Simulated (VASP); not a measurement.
Write the native input for VASP 6.6.1 that does the following.

```yaml
Task: single point
Functional: PBE
Potentials_or_basis: VASP PAW PBE potentials, release 64 (Sn_d, S)
Cutoff: 500 eV
k_mesh: 3 × 3 × 3
Occupations: gaussian, width 0.2 eV
Spin: no spin polarisation
Dipole_correction: no
Further_INCAR_settings: ALGO = Normal; EDIFF = 1e-06; NBANDS = 46
```

The structure of Sn3S5 lies in POSCAR:

```
Sn3S5
1.0
    3.1641479623      1.8268216754      7.6361668406
   -3.1641479623      1.8268216754      7.6361668406
    0.0000000000     -3.6536433581      7.6361668388
Sn S
3 5
Direct
    0.0000000000      0.0000000000      0.0000000000
    0.5819324324      0.5819324324      0.5819324324
    0.4180675676      0.4180675676      0.4180675676
    0.5000000000      0.5000000000      0.0000000000
    0.0000000000      0.5000000000      0.5000000000
    0.5000000000      0.0000000000      0.5000000000
    0.2651088053      0.2651088053      0.2651088053
    0.7348911947      0.7348911947      0.7348911947
```

The cell was generated, and may not be a known phase.

One way to write it, as run:

INCAR

```
SYSTEM = Sn3S5
PREC     = Accurate       ! precision mode
ENCUT    = 500            ! plane-wave cutoff, eV
EDIFF    = 1E-6           ! SCF threshold, eV
ISMEAR   = 0              ! smearing method
SIGMA    = 0.2            ! smearing width, eV
LREAL    = .FALSE.        ! projectors in reciprocal space
LASPH    = .TRUE.         ! aspherical terms in the spheres
NELM     = 120            ! most SCF steps
ALGO     = Normal         ! electronic algorithm
ISIF     = 2              ! what is computed and relaxed
LWAVE    = .FALSE.        ! write WAVECAR
LCHARG   = .TRUE.         ! write CHGCAR
GGA      = PE             ! functional
LELF     = .TRUE.         ! ELF
LVHAR    = .TRUE.       
NBANDS   = 46             ! bands
GGA_COMPAT= .FALSE.
```

KPOINTS

```
Automatic mesh
0
G
  3 3 3
  0 0 0
```

Potentials or basis: VASP PAW PBE potentials, release 64 (Sn_d, S).

Run with:

```bash
$ cat potpaw_PBE.64/Sn_d/POTCAR potpaw_PBE.64/S/POTCAR > POTCAR
$ mpirun -np 1 vasp_std > vasp.out
```

Results of the run:

```json
{"Pressure": "0.1 GPa", "Largest force": "0.049 eV/Å", "Band gap on the k mesh": "zero (filled and empty bands touch)"}
```

Caveat: the k points lie up to 0.39 Å⁻¹ apart; semilocal functionals underestimate gaps, and a narrow one can read as zero; spin-orbit coupling is left out, which moves the levels of the heavy elements.

Run time: 2.7 min on 1 thread of Intel Xeon 8481C, with other jobs on the host, peak memory 0.52 GiB.
